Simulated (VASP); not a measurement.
# Zr in VASP: single point with LDA

Aim: the single point of Zr with LDA.

Program: VASP 6.6.1. These are calculated values, not measurements. Logs are shortened: lines on timing, memory, paths and dates and some standing lists are left out, and cuts for length are marked.

### Step 1. The cell of the first run

The cell holds a slab with vacuum, 4 atoms: a = 3.144 Å, b = 3.144 Å, c = 23.640 Å, α = 90.00°, β = 90.00°, γ = 120.00°.

### Step 2. Single point, LDA

File POSCAR:

```
Zr
1.0
    3.1435815864      0.0000000000      0.0000000000
   -1.5717907932      2.7224215127      0.0000000000
    0.0000000000      0.0000000000     23.6400000000
Zr
4
Direct
    0.8333333330      0.1666666670      0.3384099737
    0.1666666670      0.8333333330      0.4461366581
    0.8333333330      0.1666666670      0.5538633419
    0.1666666670      0.8333333330      0.6615900263
```

File INCAR.step1:

```
SYSTEM = Zr
PREC = Accurate
ENCUT = 520
EDIFF = 1E-6
ISMEAR = -1
SIGMA = 0.1
LREAL = .FALSE.
LASPH = .TRUE.
NELM = 100
ALGO = Normal
ISIF = 2
LWAVE = .FALSE.
LCHARG = .TRUE.
LMAXMIX = 4
LDIPOL = .TRUE.
IDIPOL = 3
DIPOL = 0.5 0.5 0.500
GGA = CA
NBANDS = 32
```

File KPOINTS.step1:

```
Automatic mesh
0
G
  15 15 1
  0 0 0
```

File INCAR.step2:

```
SYSTEM = Zr
PREC = Accurate
ENCUT = 520
EDIFF = 1E-6
ISMEAR = -5
SIGMA = 0.1
LREAL = .FALSE.
LASPH = .TRUE.
NELM = 100
ALGO = Normal
ISIF = 2
LWAVE = .FALSE.
LCHARG = .FALSE.
LMAXMIX = 4
LDIPOL = .TRUE.
IDIPOL = 3
DIPOL = 0.5 0.5 0.500
GGA = CA
LORBIT = 11
NEDOS = 1001
ICHARG = 11
```

File KPOINTS.step2:

```
Automatic mesh
0
G
  23 23 1
  0 0 0
```

Potentials or basis: VASP PAW LDA potentials, release 64 (Zr_sv).

On the command line:

```sh
> cat potpaw_LDA.64/Zr_sv/POTCAR > POTCAR
> cp INCAR.step1 INCAR
> cp KPOINTS.step1 KPOINTS
> mpirun -np 1 vasp_std > vasp.out
> cp INCAR.step2 INCAR
> cp KPOINTS.step2 KPOINTS
> mpirun -np 1 vasp_std > vasp.out
```

OUTCAR:

```text
SYSTEM = Zr
   PREC = Accurate
   ENCUT = 520
   EDIFF = 1E-6
   ISMEAR = -5
   LREAL = .FALSE.
   LASPH = .TRUE.
   NELM = 100
   ISIF = 2
   GGA = CA
   LORBIT = 11
   ICHARG = 11

 ion  position               nearest neighbor table
   1  0.833  0.167  0.338-   2 3.13   2 3.13   2 3.13
   2  0.167  0.833  0.446-   3 3.13   3 3.13   3 3.13   1 3.13   1 3.13   1 3.13
   3  0.833  0.167  0.554-   2 3.13   2 3.13   2 3.13   4 3.13   4 3.13   4 3.13
   4  0.167  0.833  0.662-   3 3.13   3 3.13   3 3.13

  LATTYP: Found a hexagonal cell.
 ALAT       =     3.1435815864
 C/A-ratio  =     7.5200847665

  Lattice vectors:

 A1 = (   3.1435815864,   0.0000000000,   0.0000000000)
 A2 = (  -1.5717907932,   2.7224215127,   0.0000000000)
 A3 = (   0.0000000000,   0.0000000000,  23.6400000000)

Analysis of symmetry for initial positions (statically):
=====================================================================
 Subroutine PRICEL returns:
 Original cell was already a primitive cell.

 Routine SETGRP: Setting up the symmetry group for a
 hexagonal supercell.

 Subroutine GETGRP returns: Found 12 space group operations
 (whereof  4 operations were pure point group operations)
 out of a pool of 24 trial point group operations.

The static configuration has the point symmetry C_2h.
 The point group associated with its full space group is D_3d.

Analysis of symmetry for dynamics (positions and initial velocities):
=====================================================================
 Subroutine PRICEL returns:
 Original cell was already a primitive cell.

 Routine SETGRP: Setting up the symmetry group for a
 hexagonal supercell.

 Subroutine GETGRP returns: Found 12 space group operations
 (whereof  4 operations were pure point group operations)
 out of a pool of 24 trial point group operations.

The dynamic configuration has the point symmetry C_2h.
 The point group associated with its full space group is D_3d.

 Subroutine INISYM returns: Found 12 space group operations
 (whereof  4 operations are pure point group operations),
 and found     1 'primitive' translations

----------------------------------------------------------------------------------------

                                     Primitive cell

  volume of cell :     202.3148

  direct lattice vectors                    reciprocal lattice vectors
     3.143581586  0.000000000  0.000000000     0.318108493  0.183660024  0.000000000
    -1.571790793  2.722421513  0.000000000     0.000000000  0.367320048  0.000000000
[... 107 lines left out ...]
   EFERMI_NEDOS =   21; number of points for ismear=-14 and -15
   IALGO  =     38    algorithm
   IMIX   =      4    mixing-type and parameters
     AMIX     =   0.40;   BMIX     =  1.00
     AMIX_MAG =   1.60;   BMIX_MAG =  1.00
  volume/ion in A,a.u.               =      50.58       341.32
  Fermi-wavevector in a.u.,A,eV,Ry     =   1.013474  1.915189 13.974953  1.027130
  Thomas-Fermi vector in A             =   2.146645
   LORBIT       =     11    0 simple, 1 ext, 2 COOP (PROOUT), +10 PAW based schemes
   GGA     = CA    functional components
   LHFCALC =     F    Hartree Fock is set to
   AEXX    =    0.0000 exact exchange contribution
   IVDW    =     0    specifies the selected vdW correction
   LEPSILON=     F    determine dielectric tensor
   LRPA    =     F    only Hartree local field effects (RPA)
 non-spin polarized calculation
 Fermi weights with tetrahedron method with Bloechl corrections
  energy-cutoff  :      520.00
  volume of cell :      202.31
 maximum number of plane-waves:      5482
 NGX is ok and might be reduce to    24

 number of electron      47.9999999 magnetization

 dipolmoment           0.000000      0.000000     -0.000000 electrons x Angstroem

 Free energy of the ion-electron system (eV)
  ---------------------------------------------------
  ext. energy  EPLUGINS =         0.00000000
  ---------------------------------------------------
  free energy    TOTEN  =       -35.11560453 eV

  energy without entropy =      -35.11560453  energy(sigma->0) =      -35.11560453

 E-fermi :   1.6741     XC(G=0):  -5.9102

 val. band max:        1.6693737302   @ k =   0.3478   0.0435   0.0000
 cond. band min:       1.6786098018   @ k =   0.2174   0.0435   0.0000
 fundamental gap:      0.0092360716
 Fermi energy:         1.6741207509

 k-point     1 :       0.0000    0.0000    0.0000
  band No.  band energies     occupation
      1     -46.9094      2.00000
      2     -46.9080      2.00000
      3     -46.5653      2.00000
      4     -46.4687      2.00000
      5     -25.4184      2.00000
      6     -25.2732      2.00000
[... 733 lines left out ...]
     27       2.5026      0.00000
     28       2.8765      0.00000

 [... further k-points ...]

------------------------ aborting loop because EDIFF is reached ----------------------------------------

 vacuum level on the upper side and lower side of the slab       (xc-potential included)        -0.112        -0.112

  FORCE on cell =-STRESS in cart. coord.  units (eV):
  Direction    XX          YY          ZZ          XY          YZ          ZX
  --------------------------------------------------------------------------------------
  -------------------------------------------------------------------------------------
  Total       -2.7595768     -2.7595768     -1.8151642      0.0000000      0.0000000      0.0000000
  in kB      -21.8537257    -21.8537257    -14.3747044      0.0000000      0.0000000      0.0000000
  external PRESSURE =     -19.3607186 kB  Pullay stress =       0.0000000 kB

 VOLUME and BASIS-vectors are now :
 -----------------------------------------------------------------------------
  energy-cutoff  :      520.00
  volume of cell :      202.31
      direct lattice vectors                 reciprocal lattice vectors
     3.143581586  0.000000000  0.000000000     0.318108493  0.183660024  0.000000000
    -1.571790793  2.722421513  0.000000000     0.000000000  0.367320048  0.000000000
     0.000000000  0.000000000 23.640000000     0.000000000  0.000000000  0.042301184

 POSITION                                       TOTAL-FORCE (eV/Angst)
 -----------------------------------------------------------------------------------
      2.35769      0.45374      8.00001        -0.000000      0.000000      0.464284
     -0.78590      2.26868     10.54667         0.000000     -0.000000     -0.549335
      2.35769      0.45374     13.09333        -0.000000      0.000000      0.549335
     -0.78590      2.26868     15.63999         0.000000      0.000000     -0.464284
 -----------------------------------------------------------------------------------
    total drift:                               -0.000011      0.000006     -0.000000

  FREE ENERGIE OF THE ION-ELECTRON SYSTEM (eV)
  ---------------------------------------------------
  free  energy   TOTEN  =       -35.1156045281 eV

  energy  without entropy=      -35.1156045281  energy(sigma->0) =      -35.11560453

 vacuum level on the upper side and lower side of the slab         6.041         6.041

 total charge

# of ion       s       p       d       tot
------------------------------------------
    1        2.252   5.928   1.685   9.864
    2        2.248   5.959   1.725   9.932
    3        2.248   5.959   1.725   9.932
    4        2.252   5.928   1.685   9.864
--------------------------------------------------
tot          8.999  23.772   6.821  39.593
```

OSZICAR.step1:

```text
N       E                     dE             d eps       ncg     rms          rms(c)
DAV:   1     0.486018460859E+03    0.48602E+03   -0.24884E+04  2000   0.135E+03
DAV:   2     0.680599090795E+01   -0.47921E+03   -0.46412E+03  2096   0.409E+02
DAV:   3    -0.343410944479E+02   -0.41147E+02   -0.39892E+02  2928   0.813E+01
[... 18 lines left out ...]
DAV:  22    -0.352385838229E+02   -0.19187E-04   -0.12847E-06  1464   0.513E-03    0.260E-03
DAV:  23    -0.352385921335E+02   -0.83106E-05   -0.51826E-07  1480   0.377E-03    0.875E-04
DAV:  24    -0.352385939634E+02   -0.18299E-05   -0.92982E-08  1336   0.165E-03    0.712E-04
DAV:  25    -0.352385950056E+02   -0.10423E-05   -0.66093E-08  1248   0.962E-04    0.819E-04
DAV:  26    -0.352385953171E+02   -0.31148E-06   -0.33070E-08  1136   0.931E-04
   1 F= -.35238595E+02 E0= -.35126477E+02  d E =-.224236E+00
```

Run time: 5 min. Hardware: 1 thread of AMD EPYC 9R45 (Zen 5), shared host; peak memory 0.34 GiB.

What came out:

- Valence electrons inside the program's atomic spheres: Zr 9.86, 9.93 (each value once)

Levels at points of the mesh, in eV from the Fermi level:
| k point | band 20 | band 21 | band 22 | band 23 | band 24 | band 25 | band 26 | band 27 | band 28 |
| --- | --- | --- | --- | --- | --- | --- | --- | --- | --- |
| (0.00, 0.00, 0.00) | -3.13 | -0.18 | -0.02 | 0.47 | 0.71 | 0.89 | 0.91 | 0.93 | 0.95 |
